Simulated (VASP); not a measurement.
# Pt (Im-3m) in VASP: single point with PBEsol

Aim: the single point of Pt with PBEsol.

Program: VASP 6.6.1. These are calculated values, not measurements. Logs are shortened: lines on timing, memory, paths and dates and some standing lists are left out, and cuts for length are marked.

### 1 The cell of the first run

The structure is cubic, space group Im-3m (No. 229). The conventional cell has a = 3.121 Å, b = 3.121 Å, c = 3.121 Å, α = 90.00°, β = 90.00°, γ = 90.00°. Pt (site symmetry m-3m) has 14 Pt at 2.70 to 3.12 Å within 3.6 Å.

This isn't the form of Pt at room conditions, which is fcc.

### 2 Single point, PBEsol

INCAR

```
SYSTEM = Pt
PREC = Accurate
ENCUT = 500
EDIFF = 1E-6
ISMEAR = 0
SIGMA = 0.1
LREAL = .FALSE.
LASPH = .TRUE.
NELM = 120
ALGO = Normal
ISIF = 2
LWAVE = .FALSE.
LCHARG = .TRUE.
GGA = PS
LELF = .TRUE.
LVHAR = .TRUE.
NBANDS = 11
GGA_COMPAT = .FALSE.
```

KPOINTS

```
Automatic mesh
0
G
  18 18 18
  0 0 0
```

POSCAR

```
Pt
1.0
   -1.5603896167      1.5603896167      1.5603896167
    1.5603896167     -1.5603896167      1.5603896167
    1.5603896167      1.5603896167     -1.5603896167
Pt
1
Direct
    0.0000000000      0.0000000000      0.0000000000
```

Potentials or basis: VASP PAW PBE potentials, release 64 (Pt).

On the command line:

```
$ cat potpaw_PBE.64/Pt/POTCAR > POTCAR
$ mpirun -np 1 vasp_std > vasp.out
```

OUTCAR:

```text
SYSTEM = Pt
   PREC = Accurate
   ENCUT = 500
   EDIFF = 1E-6
   ISMEAR = 0
   LREAL = .FALSE.
   LASPH = .TRUE.
   NELM = 120
   ISIF = 2
   GGA = PS

 ion  position               nearest neighbor table
   1  0.000  0.000  0.000-

  LATTYP: Found a body centered cubic cell.
 ALAT       =     3.1207792334

  Lattice vectors:

 A1 = (  -1.5603896167,   1.5603896167,   1.5603896167)
 A2 = (   1.5603896167,  -1.5603896167,   1.5603896167)
 A3 = (   1.5603896167,   1.5603896167,  -1.5603896167)

Analysis of symmetry for initial positions (statically):
=====================================================================
 Subroutine PRICEL returns:
 Original cell was already a primitive cell.

 Routine SETGRP: Setting up the symmetry group for a
 body centered cubic supercell.

 Subroutine GETGRP returns: Found 48 space group operations
 (whereof 48 operations were pure point group operations)
 out of a pool of 48 trial point group operations.

The static configuration has the point symmetry O_h .

Analysis of symmetry for dynamics (positions and initial velocities):
=====================================================================
 Subroutine PRICEL returns:
 Original cell was already a primitive cell.

 Routine SETGRP: Setting up the symmetry group for a
 body centered cubic supercell.

 Subroutine GETGRP returns: Found 48 space group operations
 (whereof 48 operations were pure point group operations)
 out of a pool of 48 trial point group operations.

The dynamic configuration has the point symmetry O_h .

 Subroutine INISYM returns: Found 48 space group operations
 (whereof 48 operations are pure point group operations),
 and found     1 'primitive' translations

----------------------------------------------------------------------------------------

                                     Primitive cell

  volume of cell :      15.1970

  direct lattice vectors                    reciprocal lattice vectors
    -1.560389617  1.560389617  1.560389617     0.000000000  0.320432791  0.320432791
     1.560389617 -1.560389617  1.560389617     0.320432791  0.000000000  0.320432791
     1.560389617  1.560389617 -1.560389617     0.320432791  0.320432791  0.000000000

  length of vectors
     2.702674096  2.702674096  2.702674096     0.453160399  0.453160399  0.453160399

  position of ions in fractional coordinates (direct lattice)
     0.000000000  0.000000000  0.000000000

  ion indices of the primitive-cell ions
   primitive index   ion index
                 1           1

----------------------------------------------------------------------------------------

 KPOINTS: Automatic mesh

Automatic generation of k-mesh.
 Grid dimensions read from file:
 generate k-points for:   18   18   18

 Generating k-lattice:

  Cartesian coordinates                     Fractional coordinates (reciprocal lattice)
     0.000000000  0.017801822  0.017801822     0.055555556  0.000000000  0.000000000
     0.017801822  0.000000000  0.017801822     0.000000000  0.055555556  0.000000000
     0.017801822  0.017801822  0.000000000     0.000000000  0.000000000  0.055555556

  Length of vectors
     0.025175578  0.025175578  0.025175578

  Shift w.r.t. Gamma in fractional coordinates (k-lattice)
     0.000000000  0.000000000  0.000000000

 Subroutine IBZKPT returns following result:
 ===========================================

 Found    195 irreducible k-points:

 Following reciprocal coordinates:
            Coordinates               Weight
  0.000000  0.000000  0.000000      1.000000
  0.055556  0.000000  0.000000     12.000000
  0.111111  0.000000  0.000000     12.000000
  0.166667  0.000000  0.000000     12.000000
  0.222222  0.000000  0.000000     12.000000
  0.277778  0.000000  0.000000     12.000000
[... 16 lines left out ...]
  0.333333  0.111111  0.000000     48.000000
  0.388889  0.111111  0.000000     48.000000
 [... further k-points ...]
   k-points           NKPTS =    195   k-points in BZ     NKDIM =    195   number of bands    NBANDS=     11
   number of dos      NEDOS =    301   number of ions     NIONS =      1
   total plane-waves  NPLWV =   8000
   dimension x,y,z NGX =    20 NGY =   20 NGZ =   20
   dimension x,y,z NGXF=    40 NGYF=   40 NGZF=   40
   ions per type =               1
   NGX,Y,Z   is equivalent  to a cutoff of  12.30, 12.30, 12.30 a.u.
   NGXF,Y,Z  is equivalent  to a cutoff of  24.60, 24.60, 24.60 a.u.
 SYSTEM =  Pt
   PREC   = accura    normal or accurate (medium, high low for compatibility)
   ISTART =      0    job   : 0-new  1-cont  2-samecut
   ICHARG =      2    charge: 1-file 2-atom 10-const
   ISPIN  =      1    spin polarized calculation?
   LNONCOLLINEAR =      F non collinear calculations
   LSORBIT =      F    spin-orbit coupling
   LASPH  =      T    aspherical Exc in radial PAW
   ENCUT  =  500.0 eV  36.75 Ry    6.06 a.u.   4.93  4.93  4.93*2*pi/ulx,y,z
   NELM   =    120;   NELMIN=  2; NELMDL= -5     # of ELM steps
   EDIFF  = 0.1E-05   stopping-criterion for ELM
   LREAL  =      F    real-space projection
   EDIFFG = 0.1E-04   stopping-criterion for IOM
   NSW    =      0    number of steps for IOM
   IBRION =     -1    ionic relax: 0-MD 1-quasi-New 2-CG
   NFREE  =      0    steps in history (QN), initial steepest desc. (CG)
   ISIF   =      2    stress and relaxation
   ISYM   =      2    0-nonsym 1-usesym 2-fastsym
   POTIM  = 0.5000    time-step for ionic-motion
   TEBEG  =    0.0;   TEEND  =   0.0 temperature during run
   PSTRESS=    0.0 pullay stress
   NELECT =      10.0000    total number of electrons
   NUPDOWN=      -1.0000    fix difference up-down
   EMIN   =  10.00;   EMAX   =-10.00  energy-range for DOS
   EFERMI =   0.00;   METHOD = LEGACY
   ISMEAR =     0;   SIGMA  =   0.10  broadening in eV -4-tet -1-fermi 0-gaus
   EFERMI_NEDOS =   21; number of points for ismear=-14 and -15
   IALGO  =     38    algorithm
   IMIX   =      4    mixing-type and parameters
     AMIX     =   0.40;   BMIX     =  1.00
     AMIX_MAG =   1.60;   BMIX_MAG =  1.00
  volume/ion in A,a.u.               =      15.20       102.55
  Fermi-wavevector in a.u.,A,eV,Ry     =   1.423929  2.690836 27.586831  2.027575
  Thomas-Fermi vector in A             =   2.544475
   LORBIT       =      0    0 simple, 1 ext, 2 COOP (PROOUT), +10 PAW based schemes
   GGA     = PS    functional components
   LHFCALC =     F    Hartree Fock is set to
   AEXX    =    0.0000 exact exchange contribution
   IVDW    =     0    specifies the selected vdW correction
   LEPSILON=     F    determine dielectric tensor
   LRPA    =     F    only Hartree local field effects (RPA)
 non-spin polarized calculation
 Gauss-broadening in eV      SIGMA  =   0.10
  energy-cutoff  :      500.00
  volume of cell :       15.20
 maximum number of plane-waves:       397
   NGX =  9   NGY =  9   NGZ =  9

 number of electron      10.0000000 magnetization

 number of electron       9.9999997 magnetization

 Free energy of the ion-electron system (eV)
  ---------------------------------------------------
  ext. energy  EPLUGINS =         0.00000000
  ---------------------------------------------------
  free energy    TOTEN  =        -6.85826827 eV

  energy without entropy =       -6.85529780  energy(sigma->0) =       -6.85678303

 E-fermi :  10.7677     XC(G=0): -13.5760

 val. band max:       10.7621649268   @ k =  -0.3889   0.3889   0.2222
 cond. band min:      10.7879728635   @ k =  -0.3889   0.5000   0.0556
 fundamental gap:      0.0258079367
 Fermi energy:        10.7677233953

 k-point     1 :       0.0000    0.0000    0.0000
  band No.  band energies     occupation
      1       0.7519      2.00000
      2       7.0200      2.00000
      3       7.0200      2.00000
      4       7.0200      2.00000
      5       9.6832      2.00000
      6       9.6832      2.00000
      7      27.7968      0.00000
      8      27.7968      0.00000
      9      27.7968      0.00000
     10      38.3003      0.00000
     11      38.3003      0.00000

 k-point     2 :       0.0556    0.0000    0.0000
  band No.  band energies     occupation
      1       0.8828      2.00000
      2       6.9668      2.00000
      3       7.0196      2.00000
      4       7.1267      2.00000
      5       9.6123      2.00000
      6       9.6866      2.00000
      7      27.8645      0.00000
      8      27.9246      0.00000
      9      27.9925      0.00000
     10      36.4604      0.00000
     11      37.0750      0.00000

 k-point     3 :       0.1111    0.0000    0.0000
  band No.  band energies     occupation
      1       1.2643      2.00000
      2       6.8166      2.00000
      3       7.0103      2.00000
      4       7.4420      2.00000
      5       9.4426      2.00000
      6       9.6987      2.00000
      7      27.9830      0.00000
      8      28.1487      0.00000
      9      28.5656      0.00000
     10      34.7521      0.00000
     11      35.2189      0.00000

 k-point     4 :       0.1667    0.0000    0.0000
  band No.  band energies     occupation
      1       1.8572      2.00000
      2       6.5952      2.00000
      3       6.9831      2.00000
      4       7.9511      2.00000
      5       9.2770      2.00000
      6       9.7242      2.00000
      7      27.8794      0.00000
      8      27.9033      0.00000
      9      29.4770      0.00000
     10      33.7853      0.00000
     11      33.8007      0.00000
[... 239 lines left out ...]
 k-point    22 :       0.2778    0.1111    0.0000
  band No.  band energies     occupation
      1       3.9906      2.00000
      2       5.9164      2.00000
      3       7.2144      2.00000
      4       9.2327      2.00000
      5      10.0174      2.00000
      6      11.0123      0.00054
      7      22.0320      0.00000
      8      25.4182      0.00000
      9      28.2105      0.00000
     10      32.4633      0.00000
     11      36.1588      0.00000

 k-point    23 :       0.3333    0.1111    0.0000
  band No.  band energies     occupation
      1       4.1057      2.00000
      2       5.7454      2.00000
      3       7.9692      2.00000
      4       9.4079      2.00000
      5      10.1460      2.00000
      6      12.0244      0.00000
      7      19.8205      0.00000
      8      24.6482      0.00000
      9      27.1196      0.00000
     10      33.6486      0.00000
     11      35.9506      0.00000

 k-point    24 :       0.3889    0.1111    0.0000
  band No.  band energies     occupation
      1       4.0919      2.00000
      2       5.6395      2.00000
      3       8.6351      2.00000
      4       9.4708      2.00000
      5      10.4205      2.00000
      6      12.9647      0.00000
      7      17.9787      0.00000
      8      24.1333      0.00000
      9      26.3419      0.00000
     10      34.4904      0.00000
     11      35.5094      0.00000

 [... further k-points ...]

------------------------ aborting loop because EDIFF is reached ----------------------------------------

  FORCE on cell =-STRESS in cart. coord.  units (eV):
  Direction    XX          YY          ZZ          XY          YZ          ZX
  --------------------------------------------------------------------------------------
  -------------------------------------------------------------------------------------
  Total       -0.0347127     -0.0347127     -0.0347127      0.0000000      0.0000000      0.0000000
  in kB       -3.6596543     -3.6596543     -3.6596543      0.0000000      0.0000000      0.0000000
  external PRESSURE =      -3.6596543 kB  Pullay stress =       0.0000000 kB

 VOLUME and BASIS-vectors are now :
 -----------------------------------------------------------------------------
  energy-cutoff  :      500.00
  volume of cell :       15.20
      direct lattice vectors                 reciprocal lattice vectors
    -1.560389617  1.560389617  1.560389617     0.000000000  0.320432791  0.320432791
     1.560389617 -1.560389617  1.560389617     0.320432791  0.000000000  0.320432791
     1.560389617  1.560389617 -1.560389617     0.320432791  0.320432791  0.000000000

 POSITION                                       TOTAL-FORCE (eV/Angst)
 -----------------------------------------------------------------------------------
      0.00000      0.00000      0.00000        -0.000000      0.000000      0.000000
 -----------------------------------------------------------------------------------
    total drift:                                0.000000     -0.000000      0.000000

  FREE ENERGIE OF THE ION-ELECTRON SYSTEM (eV)
  ---------------------------------------------------
  free  energy   TOTEN  =        -6.8582682689 eV

  energy  without entropy=       -6.8552977960  energy(sigma->0) =       -6.85678303
```

It took 26 s on 1 thread of Intel Xeon 8259CL, shared host; peak memory 0.15 GiB.

What came out:

* Free energy: -6.8583 eV
* Pressure: -0.4 GPa
* Band gap on the k mesh: zero (bands 5 and 6 overlap by 2.25 eV)

Caveat: the PAW data sets were made with another functional, which shifts forces and pressure a little; spin-orbit coupling is left out, which moves the levels of the heavy elements.

The gap in the log of VASP goes by the Fermi energy; the results here count the filled bands.